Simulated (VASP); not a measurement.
# PaS (Fm-3m) in VASP: notebook, part 2 of 2

VASP 6.6.1.

## Step 3: Single point, PBEsol, collinear spin (20.60 Å³/atom)

This run uses another cell than the first one, of 20.60 Å³/atom.

INCAR reads:

```
  ALGO = Normal
  EDIFF = 1E-6
  ENCUT = 500
  GGA = PS
  GGA_COMPAT = F
  ISIF = 2
  ISMEAR = 0
  ISPIN = 2
  LASPH = T
  LCHARG = F
  LMAXMIX = 6
  LORBIT = 11
  LREAL = F
  LWAVE = F
  MAGMOM = 0.38 0
  NBANDS = 20
  NELM = 200
  PREC = Accurate
  SIGMA = 0.05
```

KPOINTS reads:

```
k-points
0
Gamma
  6 6 6
```

POSCAR reads:

```
PaS
1.0
    0.0000000000      2.7412071241      2.7412071241
    2.7412071241      0.0000000000      2.7412071241
    2.7412071241      2.7412071241      0.0000000000
Pa S
1 1
Direct
    0.5000000000      0.5000000000      0.5000000000
    0.0000000000      0.0000000000      0.0000000000
```

Potentials or basis: VASP PAW PBE potentials, release 64 (Pa, S).

On the command line:

```bash
$ cat potpaw_PBE.64/Pa/POTCAR potpaw_PBE.64/S/POTCAR > POTCAR
$ mpirun -np 1 vasp_std > vasp.out
```

OUTCAR:

```text
EDIFF = 1E-6
   ENCUT = 500
   GGA = PS
   ISIF = 2
   ISMEAR = 0
   ISPIN = 2
   LASPH = T
   LORBIT = 11
   LREAL = F
   NELM = 200
   PREC = Accurate

 ion  position               nearest neighbor table
   1  0.500  0.500  0.500-   2 2.74   2 2.74   2 2.74   2 2.74   2 2.74   2 2.74
   2  0.000  0.000  0.000-   1 2.74   1 2.74   1 2.74   1 2.74   1 2.74   1 2.74

  LATTYP: Found a face centered cubic cell.
 ALAT       =     5.4824142482

  Lattice vectors:

 A1 = (   0.0000000000,   2.7412071241,   2.7412071241)
 A2 = (   2.7412071241,   0.0000000000,   2.7412071241)
 A3 = (   2.7412071241,   2.7412071241,   0.0000000000)

Analysis of symmetry for initial positions (statically):
=====================================================================
 Subroutine PRICEL returns:
 Original cell was already a primitive cell.

 Routine SETGRP: Setting up the symmetry group for a
 face centered cubic supercell.

 Subroutine GETGRP returns: Found 48 space group operations
 (whereof 48 operations were pure point group operations)
 out of a pool of 48 trial point group operations.

The static configuration has the point symmetry O_h .

Analysis of symmetry for dynamics (positions and initial velocities):
=====================================================================
 Subroutine PRICEL returns:
 Original cell was already a primitive cell.

 Routine SETGRP: Setting up the symmetry group for a
 face centered cubic supercell.

 Subroutine GETGRP returns: Found 48 space group operations
 (whereof 48 operations were pure point group operations)
 out of a pool of 48 trial point group operations.

The dynamic configuration has the point symmetry O_h .

Analysis of structural, dynamic, and magnetic symmetry:
=====================================================================
 Subroutine PRICEL returns:
 Original cell was already a primitive cell.

 Routine SETGRP: Setting up the symmetry group for a
 face centered cubic supercell.

 Subroutine GETGRP returns: Found 48 space group operations
 (whereof 48 operations were pure point group operations)
 out of a pool of 48 trial point group operations.

The overall configuration has the point symmetry O_h .

 Subroutine INISYM returns: Found 48 space group operations
 (whereof 48 operations are pure point group operations),
 and found     1 'primitive' translations

----------------------------------------------------------------------------------------

                                     Primitive cell

  volume of cell :      41.1960

  direct lattice vectors                    reciprocal lattice vectors
     0.000000000  2.741207124  2.741207124    -0.182401394  0.182401394  0.182401394
     2.741207124  0.000000000  2.741207124     0.182401394 -0.182401394  0.182401394
     2.741207124  2.741207124  0.000000000     0.182401394  0.182401394 -0.182401394

  length of vectors
     3.876652292  3.876652292  3.876652292     0.315928481  0.315928481  0.315928481

  position of ions in fractional coordinates (direct lattice)
     0.500000000  0.500000000  0.500000000
     0.000000000  0.000000000  0.000000000

  ion indices of the primitive-cell ions
[... 54 lines left out ...]
   NGX,Y,Z   is equivalent  to a cutoff of  12.01, 12.01, 12.01 a.u.
   NGXF,Y,Z  is equivalent  to a cutoff of  24.01, 24.01, 24.01 a.u.
 SYSTEM =  unknown system
   PREC   = accura    normal or accurate (medium, high low for compatibility)
   ISTART =      0    job   : 0-new  1-cont  2-samecut
   ICHARG =      2    charge: 1-file 2-atom 10-const
   ISPIN  =      2    spin polarized calculation?
   LNONCOLLINEAR =      F non collinear calculations
   LSORBIT =      F    spin-orbit coupling
   LASPH  =      T    aspherical Exc in radial PAW
   ENCUT  =  500.0 eV  36.75 Ry    6.06 a.u.   7.07  7.07  7.07*2*pi/ulx,y,z
   NELM   =    200;   NELMIN=  2; NELMDL= -5     # of ELM steps
   EDIFF  = 0.1E-05   stopping-criterion for ELM
   LREAL  =      F    real-space projection
   EDIFFG = 0.1E-04   stopping-criterion for IOM
   NSW    =      0    number of steps for IOM
   IBRION =     -1    ionic relax: 0-MD 1-quasi-New 2-CG
   NFREE  =      0    steps in history (QN), initial steepest desc. (CG)
   ISIF   =      2    stress and relaxation
   ISYM   =      2    0-nonsym 1-usesym 2-fastsym
   POTIM  = 0.5000    time-step for ionic-motion
   TEBEG  =    0.0;   TEEND  =   0.0 temperature during run
   PSTRESS=    0.0 pullay stress
   NELECT =      19.0000    total number of electrons
   NUPDOWN=      -1.0000    fix difference up-down
   EMIN   =  10.00;   EMAX   =-10.00  energy-range for DOS
[... 5 lines left out ...]
     AMIX     =   0.40;   BMIX     =  1.00
     AMIX_MAG =   1.60;   BMIX_MAG =  1.00
  volume/ion in A,a.u.               =      20.60       139.00
  Fermi-wavevector in a.u.,A,eV,Ry     =   1.264855  2.390230 21.767402  1.599859
  Thomas-Fermi vector in A             =   2.398139
   LORBIT       =     11    0 simple, 1 ext, 2 COOP (PROOUT), +10 PAW based schemes
   GGA     = PS    functional components
   LHFCALC =     F    Hartree Fock is set to
   AEXX    =    0.0000 exact exchange contribution
   IVDW    =     0    specifies the selected vdW correction
   LEPSILON=     F    determine dielectric tensor
   LRPA    =     F    only Hartree local field effects (RPA)
 spin polarized calculation
 Gauss-broadening in eV      SIGMA  =   0.05
  energy-cutoff  :      500.00
  volume of cell :       41.20
 maximum number of plane-waves:      1063
   NGX = 15   NGY = 15   NGZ = 15

 number of electron      18.9999998 magnetization       0.4379556

 Free energy of the ion-electron system (eV)
  ---------------------------------------------------
  ext. energy  EPLUGINS =         0.00000000
  ---------------------------------------------------
  free energy    TOTEN  =       -17.98015671 eV

  energy without entropy =      -17.97630521  energy(sigma->0) =      -17.97823096

 E-fermi :  11.5308     XC(G=0): -11.7150

 val. band max:       11.5022726660   @ k =  -0.3333   0.1667   0.0000
 cond. band min:      11.5450539838   @ k =   0.5000   0.0000   0.0000
 fundamental gap:      0.0427813178
 Fermi energy:        11.5307534919

 spin component 1

 k-point     1 :       0.0000    0.0000    0.0000
  band No.  band energies     occupation
      1     -30.9180      1.00000
      2      -7.0658      1.00000
      3      -7.0658      1.00000
      4      -7.0658      1.00000
      5      -3.6074      1.00000
      6       7.2515      1.00000
[... 344 lines left out ...]
      6       5.9938      1.00000
[... 12 lines left out ...]
     19      16.6616      0.00000
     20      17.1001      0.00000
 Fermi energy:        11.5307534919

 spin component 2

 k-point     1 :       0.0000    0.0000    0.0000
  band No.  band energies     occupation
      1     -30.7272      1.00000
      2      -6.9057      1.00000
      3      -6.9057      1.00000
      4      -6.9057      1.00000
      5      -3.5806      1.00000
      6       7.2974      1.00000
[... 357 lines left out ...]
     19      16.7741      0.00000
     20      17.2469      0.00000

------------------------ aborting loop because EDIFF is reached ----------------------------------------

  FORCE on cell =-STRESS in cart. coord.  units (eV):
  Direction    XX          YY          ZZ          XY          YZ          ZX
  --------------------------------------------------------------------------------------
  -------------------------------------------------------------------------------------
  Total       -0.8317517     -0.8317517     -0.8317517      0.0000000     -0.0000000      0.0000000
  in kB      -32.3480951    -32.3480951    -32.3480951      0.0000000     -0.0000000      0.0000000
  external PRESSURE =     -32.3480951 kB  Pullay stress =       0.0000000 kB

 VOLUME and BASIS-vectors are now :
 -----------------------------------------------------------------------------
  energy-cutoff  :      500.00
  volume of cell :       41.20
      direct lattice vectors                 reciprocal lattice vectors
     0.000000000  2.741207124  2.741207124    -0.182401394  0.182401394  0.182401394
     2.741207124  0.000000000  2.741207124     0.182401394 -0.182401394  0.182401394
     2.741207124  2.741207124  0.000000000     0.182401394  0.182401394 -0.182401394

 POSITION                                       TOTAL-FORCE (eV/Angst)
 -----------------------------------------------------------------------------------
      2.74121      2.74121      2.74121         0.000000      0.000000     -0.000000
      0.00000      0.00000      0.00000        -0.000000     -0.000000      0.000000
 -----------------------------------------------------------------------------------
    total drift:                                0.000000      0.000000      0.000000

  FREE ENERGIE OF THE ION-ELECTRON SYSTEM (eV)
  ---------------------------------------------------
  free  energy   TOTEN  =       -17.9801567116 eV

  energy  without entropy=      -17.9763052061  energy(sigma->0) =      -17.97823096

 total charge

# of ion       s       p       d       f       tot
--------------------------------------------------
    1        2.121   5.924   1.294   1.426  10.765
    2        1.316   2.422   0.000   0.000   3.739
--------------------------------------------------
tot          3.437   8.346   1.294   1.426  14.504

 magnetization (x)

# of ion       s       p       d       f       tot
--------------------------------------------------
    1        0.003   0.007   0.041   0.310   0.361
    2       -0.002  -0.011   0.000   0.000  -0.012
--------------------------------------------------
tot          0.001  -0.004   0.041   0.310   0.349
```

OSZICAR:

```text
N       E                     dE             d eps       ncg     rms          rms(c)
DAV:   1     0.146699876497E+03    0.14670E+03   -0.76241E+03  1288   0.920E+02
DAV:   2     0.943483290101E+00   -0.14576E+03   -0.13365E+03  1304   0.227E+02
DAV:   3    -0.165414976240E+02   -0.17485E+02   -0.16842E+02  1580   0.837E+01
DAV:   4    -0.180373309312E+02   -0.14958E+01   -0.14866E+01  2084   0.213E+01
DAV:   5    -0.180521097083E+02   -0.14779E-01   -0.14772E-01  1712   0.197E+00    0.383E+01
DAV:   6    -0.180009563343E+02    0.51153E-01   -0.79251E-02  1904   0.157E+00    0.234E+01
DAV:   7    -0.179838371595E+02    0.17119E-01   -0.66333E-02  1820   0.184E+00    0.856E-01
DAV:   8    -0.179812974546E+02    0.25397E-02   -0.18767E-02  1712   0.960E-01    0.430E-01
DAV:   9    -0.179804247394E+02    0.87272E-03   -0.19147E-03  1732   0.279E-01    0.281E-01
DAV:  10    -0.179801456911E+02    0.27905E-03   -0.30598E-04  1788   0.102E-01    0.119E-01
DAV:  11    -0.179801435361E+02    0.21551E-05   -0.69154E-05  1836   0.533E-02    0.525E-02
DAV:  12    -0.179801583102E+02   -0.14774E-04   -0.86763E-06  1560   0.216E-02    0.170E-02
DAV:  13    -0.179801567708E+02    0.15393E-05   -0.16453E-06  1228   0.898E-03    0.704E-03
DAV:  14    -0.179801567116E+02    0.59227E-07   -0.28691E-07   860   0.373E-03
   1 F= -.17980157E+02 E0= -.17978231E+02  d E =-.385151E-02  mag=     0.4378
```

stdout:

```text
POSCAR found type information on POSCAR PaS
 POSCAR found :  2 types and       2 ions
 scaLAPACK will be used
 -----------------------------------------------------------------------------
|                                                                             |
|                                                                             |
|     You enforced a specific xc type in the INCAR file but a different       |
|     I HOPE YOU KNOW WHAT YOU ARE DOING!                                     |
|                                                                             |
 -----------------------------------------------------------------------------

 LDA part: xc-table for (Slater+PW92), standard interpolation
 POSCAR, INCAR and KPOINTS ok, starting setup
 FFT: planning ... GRIDC
 FFT: planning ... GRID_SOFT
 FFT: planning ... GRID
 WAVECAR not read
 entering main loop
```

Wall time 59 s (1 thread of Intel Xeon 8259CL, shared host); peak memory 0.19 GiB.

Results:

```yaml
Free_energy: -17.9802 eV
Pressure: -3.2 GPa
Net_moment: 0.44 μB per cell
Site_moments: Pa +0.36; S -0.01 μB
Valence_electrons_inside_the_program's_atomic_spheres: Pa 10.77; S 3.74
```

Levels at points of the mesh, in eV from the Fermi level:
Spin up:
| k point | band 7 | band 8 | band 9 | band 10 | band 11 | band 12 | band 13 | band 14 |
| --- | --- | --- | --- | --- | --- | --- | --- | --- |
| (0.00, 0.00, 0.00) | -4.28 | -4.28 | -0.69 | -0.69 | -0.69 | -0.23 | 0.59 | 0.59 |
| (0.50, 0.00, 0.00) | -5.93 | -5.93 | -0.29 | 0.01 | 0.01 | 0.78 | 0.78 | 1.14 |
| (0.50, 0.50, 0.00) | -3.91 | -3.65 | -3.24 | 0.38 | 0.45 | 0.69 | 0.69 | 1.10 |
Spin down:
```csv
k point,band 5,band 6,band 7,band 8,band 9,band 10,band 11,band 12,band 13,band 14
"(0.00, 0.00, 0.00)",-15.11,-4.23,-4.23,-4.23,-0.55,-0.55,-0.55,-0.11,0.70,0.70
"(0.50, 0.00, 0.00)",-12.50,-7.31,-5.88,-5.88,-0.16,0.22,0.22,0.94,0.94,1.28
"(0.50, 0.50, 0.00)",-14.85,-3.86,-3.86,-3.60,-3.12,0.60,0.61,0.88,0.88,1.22
```

Caveat: the cell stands under tension; a moment this small can come from the mesh or the smearing; the PAW data sets were made with another functional, which shifts forces and pressure a little; spin-orbit coupling is left out, which moves the levels of the heavy elements.

## Step 4: Single point, PBEsol, collinear spin (21.68 Å³/atom)

This run uses another cell than the first one, of 21.68 Å³/atom.

INCAR reads:

```
SYSTEM = PaS
  ALGO = Normal
  EDIFF = 1E-6
  ENCUT = 500
  GGA = PS
  GGA_COMPAT = .FALSE.
  ISIF = 2
  ISMEAR = 0
  ISPIN = 2
  LASPH = .TRUE.
  LCHARG = .TRUE.
  LELF = .TRUE.
  LMAXMIX = 6
  LORBIT = 11
  LREAL = .FALSE.
  LVHAR = .TRUE.
  LWAVE = .FALSE.
  MAGMOM = 0.4 0
  NBANDS = 20
  NELM = 200
  PREC = Accurate
  SIGMA = 0.05
```

KPOINTS reads:

```
k-points
0
G
  6 6 6
  0 0 0
```

POSCAR reads:

```
PaS
1.0
    0.0000000000      2.7884786055      2.7884786055
    2.7884786055      0.0000000000      2.7884786055
    2.7884786055      2.7884786055      0.0000000000
Pa S
1 1
Direct
    0.5000000000      0.5000000000      0.5000000000
    0.0000000000      0.0000000000      0.0000000000
```

On the command line:

```bash
$ cat potpaw_PBE.64/Pa/POTCAR potpaw_PBE.64/S/POTCAR > POTCAR
$ mpirun -np 1 vasp_std > vasp.out
```

Run time: 73 s. Hardware: 1 thread of Intel Xeon 8259CL, shared host; peak memory 0.21 GiB.

It converged, with:

```yaml
Free_energy: -17.8920 eV
Pressure: -9.6 GPa
Net_moment: 0.48 μB per cell
Site_moments: Pa +0.40; S -0.01 μB
Valence_electrons_inside_the_program's_atomic_spheres: Pa 10.65; S 3.71
```

Levels at points of the mesh, in eV from the Fermi level:
Spin up:
| k point | band 6 | band 7 | band 8 | band 9 | band 10 | band 11 | band 12 | band 13 | band 14 | band 15 |
| --- | --- | --- | --- | --- | --- | --- | --- | --- | --- | --- |
| (0.00, 0.00, 0.00) | -4.19 | -4.19 | -4.19 | -0.59 | -0.59 | -0.59 | -0.21 | 0.61 | 0.61 | 1.05 |
| (0.50, 0.00, 0.00) | -7.18 | -5.73 | -5.73 | -0.29 | 0.01 | 0.01 | 0.69 | 0.69 | 1.01 | 1.11 |
| (0.50, 0.50, 0.00) | -3.92 | -3.92 | -3.82 | -3.01 | 0.33 | 0.40 | 0.60 | 0.60 | 0.98 | 1.84 |
Spin down:
```csv
k point,band 7,band 8,band 9,band 10,band 11,band 12
"(0.00, 0.00, 0.00)",-4.14,-4.14,-0.45,-0.45,-0.45,-0.07
"(0.50, 0.00, 0.00)",-5.68,-5.68,-0.14,0.23,0.23,0.88
"(0.50, 0.50, 0.00)",-3.87,-3.77,-2.88,0.57,0.57,0.82
```

Caveat: the cell stands under tension; a moment this small can come from the mesh or the smearing; the PAW data sets were made with another functional, which shifts forces and pressure a little; spin-orbit coupling is left out, which moves the levels of the heavy elements.

## Step 5: Summary

```csv
cell,gap on the mesh (eV),pressure (GPa),moment (μB)
"a = 3.850 Å, angles 60.0°, 2 atoms",none,-0.2,0.40
"a = 3.877 Å, angles 60.0°, 2 atoms",none,-3.2,0.44
"a = 3.944 Å, angles 60.0°, 2 atoms",none,-9.6,0.48
```

Alike in all rows: task single point; level PBEsol; potentials or basis VASP PAW PBE potentials, release 64 (Pa, S); spin collinear; k mesh 6 × 6 × 6; cutoff (eV) 500; smearing gaussian 0.05 eV.

Caveats: a moment this small can come from the mesh or the smearing; the PAW data sets were made with another functional, which shifts forces and pressure a little; spin-orbit coupling is left out, which moves the levels of the heavy elements; the cell stands under tension (at least some runs).

Absolute energies hang on the potentials; compare differences alone.

The gap in the log of VASP goes by the Fermi energy; the results here count the filled bands.